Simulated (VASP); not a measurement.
## YSi11O23 (a cell with a defect): single point with r2SCAN

The system is YSi11O23 (a cell with a defect).

```
Si O Y
1.0
    -2.51041    4.34816    5.50927
     5.02082    0.00000    5.50927
     5.02082    8.69631    0.00000
Si O Y
11 23 1
Direct
  0.41360 0.91828 0.03799
  0.98124 0.39860 0.29738
  0.01932 0.96294 0.27700
  0.50180 0.50759 0.97668
  0.16236 0.51941 0.47589
  0.59938 0.08528 0.19783
  0.34517 0.96838 0.51474
  0.90821 0.39826 0.79253
  0.95070 0.01781 0.74587
  0.07002 0.58139 0.95242
  0.52776 0.06999 0.70452
  0.15635 0.42712 0.35035
  0.56083 0.96784 0.10080
  0.08834 0.76378 0.40261
  0.56857 0.31428 0.09965
  0.18735 0.95007 0.12377
  0.77159 0.47962 0.39622
  0.35552 0.39216 0.55080
  0.80934 0.98943 0.24083
  0.50383 0.69672 0.01991
  0.01344 0.16370 0.31201
  0.42487 0.08233 0.34788
  0.98746 0.53319 0.12710
  0.02096 0.43387 0.88842
  0.50439 0.96005 0.60555
  0.97970 0.79927 0.85360
  0.12422 0.06506 0.59965
  0.66944 0.50080 0.81829
  0.30987 0.53860 0.91914
  0.74454 0.09591 0.68025
  0.36166 0.74473 0.53856
  0.92196 0.16389 0.84282
  0.40429 0.06396 0.86813
  0.96742 0.48662 0.61674
  0.57800 0.50622 0.58894
```

* Program: VASP 6.6.1
* Task: single point
* Functional: r2SCAN
* Potentials or basis: VASP PAW PBE potentials, release 64 (Si, O, Y_sv)
* Cutoff: 580 eV
* k mesh: 1 × 1 × 1, shifted
* Occupations: fermi-dirac, width 0.01 eV
* Spin: no spin polarisation

The largest force is 0.433 eV/Å.

Forces on the atoms (eV/Å):
```
Si  -0.010 -0.026 -0.034
Si   0.035  0.001  0.002
Si  -0.031 -0.045  0.050
Si  -0.026  0.017  0.099
Si   0.042 -0.095 -0.115
Si   0.042 -0.027 -0.027
Si  -0.031 -0.048 -0.016
Si  -0.005  0.037 -0.054
Si   0.070  0.005  0.055
Si  -0.051 -0.026 -0.073
Si  -0.146  0.089 -0.067
O    0.286 -0.031 -0.157
O    0.232 -0.100 -0.072
O   -0.117 -0.118 -0.026
O   -0.090 -0.173 -0.088
O   -0.019  0.262  0.082
O   -0.385  0.071  0.186
O    0.112 -0.181 -0.138
O    0.105 -0.016  0.095
O    0.061 -0.239 -0.091
O   -0.021 -0.131  0.030
O   -0.168  0.184 -0.055
O   -0.227  0.065  0.023
O    0.163 -0.221  0.065
O    0.367 -0.035  0.026
O   -0.064  0.013  0.112
O   -0.137  0.217 -0.117
O   -0.026  0.346 -0.049
O    0.165  0.151 -0.039
O    0.109  0.103 -0.208
O    0.277 -0.079  0.283
O   -0.077 -0.389  0.156
O   -0.345  0.068  0.091
O   -0.123  0.255  0.024
Y    0.035  0.097  0.046
```

Levels at points of the mesh, in eV from the Fermi level:
| k point | band 94 | band 95 | band 96 | band 97 | band 98 | band 99 |
| --- | --- | --- | --- | --- | --- | --- |
| (0.25, 0.25, 0.25) | -0.61 | -0.43 | -0.29 | 3.01 | 5.46 | 6.09 |

It took 7.5 min on 1 thread of Intel Xeon 8259CL, with other jobs on the host, peak memory 0.71 GiB.

Caveat: the k points lie up to 0.92 Å⁻¹ apart, too coarse for converged energies, forces and pressures; the cell carries a net charge on a neutralising background, which shifts energy and pressure; the cell is charged against a uniform background, so pressure and absolute levels hang on convention; the PAW data sets were made with another functional, which shifts forces and pressure a little.
